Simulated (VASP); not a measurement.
# Nb3Sn2S2: single point with PBE

Nb3Sn2S2:

```
Nb Sn S
1.0
    -2.70472    2.70472    4.75161
     2.70472   -2.70472    4.75161
     2.70472    2.70472   -4.75161
Nb Sn S
3 2 2
Cartesian
  0.0000 0.0000 4.7516
  0.0000 2.7047 2.3758
  2.7047 0.0000 2.3758
  0.0000 0.0000 1.6299
  0.0000 0.0000 7.8733
  0.0000 2.7047 0.0000
  2.7047 0.0000 0.0000
```

The cell was generated, and may not be a known phase.

| Item | Value |
| --- | --- |
| Program | VASP 6.6.1 |
| Task | single point |
| Functional | PBE |
| Potentials or basis | VASP PAW PBE potentials, release 64 (Nb_sv, Sn_d, S) |
| Cutoff | 500 eV |
| k mesh | 3 × 3 × 3 |
| Occupations | gaussian, width 0.15 eV |
| Spin | no spin polarisation |
| Dipole correction | no |
| Further INCAR settings | ALGO = Normal; EDIFF = 1e-06; NBANDS = 48 |

```yaml
Pressure: -0.6 GPa
Largest_force: 0.056 eV/Å
Band_gap_on_the_k_mesh: zero (an odd number of electrons rules out a gap without spin polarisation)
```

Forces on the atoms (eV/Å):
```
Nb   0.000  0.000  0.000
Nb   0.000  0.000  0.000
Nb   0.000  0.000  0.000
Sn   0.000  0.000  0.056
Sn   0.000  0.000 -0.056
S    0.000  0.000  0.000
S    0.000  0.000  0.000
```

Stress tensor (GPa, compression positive):
```
-0.47  0.00  0.00
 0.00 -0.47  0.00
 0.00  0.00 -0.71
```

Levels at points of the mesh, in eV from the Fermi level:
```tsv
k point	band 35	band 36	band 37	band 38	band 39	band 40	band 41	band 42	band 43	band 44
(0.00, 0.00, 0.00)	-2.40	-2.12	-1.05	-1.05	-0.09	0.02	0.11	1.04	1.29	1.29
```

It took 91 s on 1 thread of Intel(R) Xeon(R) Processor (Emerald Rapids) (shared host), peak memory 0.33 GiB.

Caveat: the k points lie up to 0.45 Å⁻¹ apart, too coarse for converged energies and pressures of a metal; spin-orbit coupling is left out, which moves the levels of the heavy elements.
